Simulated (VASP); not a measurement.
# BP (Imm2) in VASP: a series of runs

The runs below take BP through single point, with PBE.

All numbers are computed with VASP 6.6.1; they aren't measurements. Logs are shortened: lines on timing, memory, paths and dates and some standing lists are left out, and cuts for length are marked.

## (1) The cell of the first run

It takes space group Imm2 (No. 44, orthorhombic). The conventional cell has a = 3.181 Å, b = 3.237 Å, c = 4.538 Å, α = 90.00°, β = 90.00°, γ = 90.00°. Within 2.6 Å of B (site symmetry mm2) lie 4 P at 1.95 to 1.98 Å. Within 2.6 Å of P (site symmetry mm2) lie 4 B at 1.95 to 1.98 Å.

## (2) Single point, PBE (strain +0.0175 x Voigt [0, 0, 0, 0, 1, 0])

File INCAR:

```
SYSTEM = BP
ALGO = Normal ; EDIFF = 1E-6
ENCUT = 520 ; GGA = PE
ISIF = 2 ; ISMEAR = 0
LASPH = .True. ; LCHARG = .False.
LREAL = .False. ; LWAVE = .False.
NBANDS = 11 ; NELM = 80
PREC = Accurate ; SIGMA = 0.05
```

File KPOINTS:

```
k-points
0
Gamma
  10 10 10
  0 0 0
```

File POSCAR:

```
BP
1.0
    0.0198537500      2.2690000000      2.2690000000
    2.2888537500      0.0000000000      2.2888537500
    2.2690000000      2.2690000000      0.0198537500
B P
1 1
Direct
    0.0000000000      0.0000000000      0.0000000000
    0.7500000000      0.7500000000      0.7500000000
```

Potentials or basis: VASP PAW PBE potentials, release 64 (B, P).

Command:

```bash
$ cat potpaw_PBE.64/B/POTCAR potpaw_PBE.64/P/POTCAR > POTCAR
$ mpirun -np 1 vasp_std > vasp.out
```

OUTCAR:

```text
SYSTEM = BP
   EDIFF = 1E-6
   ENCUT = 520
   GGA = PE
   ISIF = 2
   ISMEAR = 0
   LASPH = .True.
   LREAL = .False.
   NELM = 80
   PREC = Accurate

 ion  position               nearest neighbor table
   1  0.000  0.000  0.000-   2 1.95   2 1.95   2 1.98   2 1.98
   2  0.750  0.750  0.750-   1 1.95   1 1.95   1 1.98   1 1.98

  LATTYP: Found a body centered orthorhombic cell.
 ALAT       =     3.1807731305
 B/A-ratio  =     1.0176544767
 C/A-ratio  =     1.4266971625

  Lattice vectors:

 A1 = (   0.0198537500,  -2.2690000000,   2.2690000000)
 A2 = (  -0.0198537500,  -2.2690000000,  -2.2690000000)
 A3 = (   2.2690000000,   2.2690000000,   0.0198537500)

Analysis of symmetry for initial positions (statically):
=====================================================================
 Subroutine PRICEL returns:
 Original cell was already a primitive cell.

 Routine SETGRP: Setting up the symmetry group for a
 body centered orthorhombic supercell.

 Subroutine GETGRP returns: Found  4 space group operations
 (whereof  4 operations were pure point group operations)
 out of a pool of  8 trial point group operations.

The static configuration has the point symmetry C_2v.

Analysis of symmetry for dynamics (positions and initial velocities):
=====================================================================
 Subroutine PRICEL returns:
 Original cell was already a primitive cell.

 Routine SETGRP: Setting up the symmetry group for a
 body centered orthorhombic supercell.

 Subroutine GETGRP returns: Found  4 space group operations
 (whereof  4 operations were pure point group operations)
 out of a pool of  8 trial point group operations.

The dynamic configuration has the point symmetry C_2v.

 Subroutine INISYM returns: Found  4 space group operations
 (whereof  4 operations are pure point group operations),
 and found     1 'primitive' translations

----------------------------------------------------------------------------------------

                                     Primitive cell

  volume of cell :      23.3615

  direct lattice vectors                    reciprocal lattice vectors
     0.019853750  2.269000000  2.269000000    -0.222306575  0.220361393  0.222306575
     2.288853750  0.000000000  2.288853750     0.218449956 -0.220361393  0.218449956
     2.269000000  2.269000000  0.019853750     0.222306575  0.220361393 -0.222306575

  length of vectors
     3.208911992  3.236928016  3.208911992     0.383926517  0.379473200  0.383926517

  position of ions in fractional coordinates (direct lattice)
     0.000000000  0.000000000  0.000000000
     0.750000000  0.750000000  0.750000000

  ion indices of the primitive-cell ions
   primitive index   ion index
                 1           1
                 2           2

----------------------------------------------------------------------------------------

 KPOINTS: k-points

Automatic generation of k-mesh.
 Grid dimensions read from file:
 generate k-points for:   10   10   10

 Generating k-lattice:

  Cartesian coordinates                     Fractional coordinates (reciprocal lattice)
    -0.022230658  0.022036139  0.022230658     0.100000000  0.000000000 -0.000000000
     0.021844996 -0.022036139  0.021844996     0.000000000  0.100000000 -0.000000000
     0.022230658  0.022036139 -0.022230658    -0.000000000  0.000000000  0.100000000

  Length of vectors
     0.038392652  0.037947320  0.038392652

  Shift w.r.t. Gamma in fractional coordinates (k-lattice)
     0.000000000  0.000000000  0.000000000

 Subroutine IBZKPT returns following result:
 ===========================================

 Found    171 irreducible k-points:

 Following reciprocal coordinates:
            Coordinates               Weight
  0.000000  0.000000  0.000000      1.000000
  0.100000  0.000000 -0.000000      4.000000
  0.200000  0.000000 -0.000000      4.000000
  0.300000  0.000000  0.000000      4.000000
  0.400000  0.000000  0.000000      4.000000
  0.500000  0.000000  0.000000      2.000000
[... 16 lines left out ...]
 -0.400000  0.200000  0.000000      8.000000
 -0.300000  0.200000 -0.000000      8.000000
 [... further k-points ...]
   k-points           NKPTS =    171   k-points in BZ     NKDIM =    171   number of bands    NBANDS=     11
   number of dos      NEDOS =    301   number of ions     NIONS =      2
   total plane-waves  NPLWV =  13824
   dimension x,y,z NGX =    24 NGY =   24 NGZ =   24
   dimension x,y,z NGXF=    48 NGYF=   48 NGZF=   48
   ions per type =               1   1
   NGX,Y,Z   is equivalent  to a cutoff of  12.43, 12.33, 12.43 a.u.
   NGXF,Y,Z  is equivalent  to a cutoff of  24.87, 24.65, 24.87 a.u.
 SYSTEM =  BP
   PREC   = accura    normal or accurate (medium, high low for compatibility)
   ISTART =      0    job   : 0-new  1-cont  2-samecut
   ICHARG =      2    charge: 1-file 2-atom 10-const
   ISPIN  =      1    spin polarized calculation?
   LNONCOLLINEAR =      F non collinear calculations
   LSORBIT =      F    spin-orbit coupling
   LASPH  =      T    aspherical Exc in radial PAW
   ENCUT  =  520.0 eV  38.22 Ry    6.18 a.u.   5.97  6.02  5.97*2*pi/ulx,y,z
   NELM   =     80;   NELMIN=  2; NELMDL= -5     # of ELM steps
   EDIFF  = 0.1E-05   stopping-criterion for ELM
   LREAL  =      F    real-space projection
   EDIFFG = 0.1E-04   stopping-criterion for IOM
   NSW    =      0    number of steps for IOM
   IBRION =     -1    ionic relax: 0-MD 1-quasi-New 2-CG
   NFREE  =      0    steps in history (QN), initial steepest desc. (CG)
   ISIF   =      2    stress and relaxation
   ISYM   =      2    0-nonsym 1-usesym 2-fastsym
   POTIM  = 0.5000    time-step for ionic-motion
   TEBEG  =    0.0;   TEEND  =   0.0 temperature during run
   PSTRESS=    0.0 pullay stress
   NELECT =       8.0000    total number of electrons
   NUPDOWN=      -1.0000    fix difference up-down
   EMIN   =  10.00;   EMAX   =-10.00  energy-range for DOS
   EFERMI =   0.00;   METHOD = LEGACY
   ISMEAR =     0;   SIGMA  =   0.05  broadening in eV -4-tet -1-fermi 0-gaus
   EFERMI_NEDOS =   21; number of points for ismear=-14 and -15
   IALGO  =     38    algorithm
   IMIX   =      4    mixing-type and parameters
     AMIX     =   0.40;   BMIX     =  1.00
     AMIX_MAG =   1.60;   BMIX_MAG =  1.00
  volume/ion in A,a.u.               =      11.68        78.83
  Fermi-wavevector in a.u.,A,eV,Ry     =   1.145350  2.164397 17.848473  1.311826
  Thomas-Fermi vector in A             =   2.282038
   LORBIT       =      0    0 simple, 1 ext, 2 COOP (PROOUT), +10 PAW based schemes
   GGA     = PE    functional components
   LHFCALC =     F    Hartree Fock is set to
   AEXX    =    0.0000 exact exchange contribution
   IVDW    =     0    specifies the selected vdW correction
   LEPSILON=     F    determine dielectric tensor
   LRPA    =     F    only Hartree local field effects (RPA)
 non-spin polarized calculation
 Gauss-broadening in eV      SIGMA  =   0.05
  energy-cutoff  :      520.00
  volume of cell :       23.36
 maximum number of plane-waves:       640
   NGX = 11   NGY = 13   NGZ = 11

 number of electron       8.0000000 magnetization

 Free energy of the ion-electron system (eV)
  ---------------------------------------------------
  ext. energy  EPLUGINS =         0.00000000
  ---------------------------------------------------
  free energy    TOTEN  =       -12.92586406 eV

  energy without entropy =      -12.92586406  energy(sigma->0) =      -12.92586406

 E-fermi :   7.7551     XC(G=0): -10.9075

 val. band max:        7.4577724654   @ k =   0.0000   0.0000   0.0000
 cond. band min:       8.6538343578   @ k =   0.4000   0.0000   0.4000
 fundamental gap:      1.1960618923
 Fermi energy:         7.7550890456

 k-point     1 :       0.0000    0.0000    0.0000
  band No.  band energies     occupation
      1      -8.0282      2.00000
      2       7.4118      2.00000
      3       7.4298      2.00000
      4       7.4578      2.00000
      5      10.6569      0.00000
      6      10.8194      0.00000
      7      11.0148      0.00000
      8      14.8257      0.00000
      9      18.9521      0.00000
     10      19.5629      0.00000
     11      19.5676      0.00000

 k-point     2 :       0.1000    0.0000   -0.0000
  band No.  band energies     occupation
      1      -7.8454      2.00000
      2       6.1846      2.00000
      3       7.1036      2.00000
      4       7.1312      2.00000
      5      11.0859      0.00000
      6      11.2053      0.00000
      7      11.3927      0.00000
      8      15.3670      0.00000
      9      18.8263      0.00000
     10      18.8737      0.00000
     11      19.5447      0.00000

 k-point     3 :       0.2000    0.0000   -0.0000
  band No.  band energies     occupation
      1      -7.3036      2.00000
      2       3.8541      2.00000
      3       6.5316      2.00000
      4       6.5500      2.00000
      5      11.3903      0.00000
      6      11.8356      0.00000
      7      12.0582      0.00000
      8      16.5288      0.00000
      9      18.1640      0.00000
     10      18.2932      0.00000
     11      20.3711      0.00000
[... 267 lines left out ...]
 k-point    23 :      -0.4000    0.2000    0.0000
  band No.  band energies     occupation
      1      -4.1873      2.00000
      2      -0.9607      2.00000
      3       2.8543      2.00000
      4       4.9203      2.00000
      5      10.7349      0.00000
      6      14.0170      0.00000
      7      14.3246      0.00000
      8      17.5463      0.00000
      9      18.9916      0.00000
     10      19.9491      0.00000
     11      24.1008      0.00000

 k-point    24 :      -0.3000    0.2000   -0.0000
  band No.  band energies     occupation
      1      -5.1493      2.00000
      2       0.4869      2.00000
      3       2.7230      2.00000
      4       5.4974      2.00000
      5      11.3072      0.00000
      6      13.5422      0.00000
      7      14.2672      0.00000
      8      16.8491      0.00000
      9      17.8673      0.00000
     10      20.0755      0.00000
     11      24.3367      0.00000

 [... further k-points ...]

------------------------ aborting loop because EDIFF is reached ----------------------------------------

  FORCE on cell =-STRESS in cart. coord.  units (eV):
  Direction    XX          YY          ZZ          XY          YZ          ZX
  --------------------------------------------------------------------------------------
  -------------------------------------------------------------------------------------
  Total        0.1432575      0.1351888      0.1432575      0.0000000      0.0000000     -0.5273701
  in kB        9.8248880      9.2715237      9.8248880      0.0000000      0.0000000    -36.1681150
  external PRESSURE =       9.6404333 kB  Pullay stress =       0.0000000 kB

 VOLUME and BASIS-vectors are now :
 -----------------------------------------------------------------------------
  energy-cutoff  :      520.00
  volume of cell :       23.36
      direct lattice vectors                 reciprocal lattice vectors
     0.019853750  2.269000000  2.269000000    -0.222306575  0.220361393  0.222306575
     2.288853750  0.000000000  2.288853750     0.218449956 -0.220361393  0.218449956
     2.269000000  2.269000000  0.019853750     0.222306575  0.220361393 -0.222306575

 POSITION                                       TOTAL-FORCE (eV/Angst)
 -----------------------------------------------------------------------------------
      0.00000      0.00000      0.00000        -0.000000     -0.127740     -0.000000
      3.43328      3.40350      3.43328         0.000000      0.127740      0.000000
 -----------------------------------------------------------------------------------
    total drift:                               -0.000000      0.000023     -0.000000

  FREE ENERGIE OF THE ION-ELECTRON SYSTEM (eV)
  ---------------------------------------------------
  free  energy   TOTEN  =       -12.9258640565 eV

  energy  without entropy=      -12.9258640565  energy(sigma->0) =      -12.92586406
```

Wall time 86 s (1 thread of AMD EPYC 7R13, shared host); peak memory 0.13 GiB.

What came out:

```yaml
Free_energy: -12.9259 eV
Pressure: 1.0 GPa
Largest_force: 0.128 eV/Å
Band_gap_on_the_k_mesh: 1.20 eV, indirect (least direct gap 3.20 eV)
```

Forces in eV/Å, atoms in the order of the input:
```
B    0.000 -0.128  0.000
P    0.000  0.128  0.000
```

Caveat: the cell differs from its parent crystal (strain +0.0175 x Voigt [0, 0, 0, 0, 1, 0]). A k mesh can miss the band edges.

## (3) Single point, PBE (strain +0.0125 x Voigt [0, 0, 0, 0, 1, 0])

File INCAR:

```
PREC = Accurate ; ENCUT = 520
EDIFF = 1E-7 ; ISMEAR = 0
SIGMA = 0.05 ; LREAL = False
LASPH = True ; NELM = 80
ALGO = Normal ; ISIF = 2
LWAVE = False ; LCHARG = False
GGA = PE ; NBANDS = 11
```

File KPOINTS:

```
regular mesh
0
Gamma
  10 10 10
```

File POSCAR:

```
BP
1.0
    0.0141812500      2.2690000000      2.2690000000
    2.2831812500      0.0000000000      2.2831812500
    2.2690000000      2.2690000000      0.0141812500
B P
1 1
Direct
    0.0000000000      0.0000000000      0.0000000000
    0.7500000000      0.7500000000      0.7500000000
```

Potentials or basis: VASP PAW PBE potentials, release 64 (B, P).

Command:

```bash
$ cat potpaw_PBE.64/B/POTCAR potpaw_PBE.64/P/POTCAR > POTCAR
$ mpirun -np 1 vasp_std > vasp.out
```

Wall time 88 s (1 thread of AMD EPYC 7R13, shared host); peak memory 0.13 GiB.

It converged, with:

```
Free energy            : -12.9281 eV
Pressure               : 0.9 GPa
Largest force          : 0.091 eV/Å
Band gap on the k mesh : 1.21 eV, indirect (least direct gap 3.26 eV)
```

Forces on the atoms (eV/Å):
```
B    0.000 -0.091  0.000
P    0.000  0.091  0.000
```

Stress tensor (GPa, compression positive):
```
 0.94  0.00 -2.58
 0.00  0.91  0.00
-2.58  0.00  0.94
```

Levels at points of the mesh, in eV from the valence-band top:
| k point | band 1 | band 2 | band 3 | band 4 | band 5 | band 6 | band 7 | band 8 | band 9 |
| --- | --- | --- | --- | --- | --- | --- | --- | --- | --- |
| (0.00, 0.00, 0.00) | -15.48 | -0.03 | -0.02 | 0.00 | 3.26 | 3.38 | 3.51 | 7.37 | 11.50 |
| (0.50, 0.00, 0.00) | -12.10 | -9.05 | -1.82 | -1.81 | 3.68 | 4.60 | 4.74 | 10.07 | 14.55 |
| (0.00, 0.50, 0.00) | -12.21 | -9.05 | -1.74 | -1.73 | 3.85 | 4.66 | 4.80 | 10.15 | 14.44 |
| (0.50, 0.50, 0.00) | -10.62 | -8.60 | -4.13 | -4.13 | 1.32 | 1.64 | 12.10 | 12.10 | 15.22 |
| (0.50, 0.00, 0.50) | -10.63 | -8.60 | -4.22 | -4.04 | 1.28 | 1.68 | 12.06 | 12.15 | 15.21 |

Caveat: the cell differs from its parent crystal (strain +0.0125 x Voigt [0, 0, 0, 0, 1, 0]).
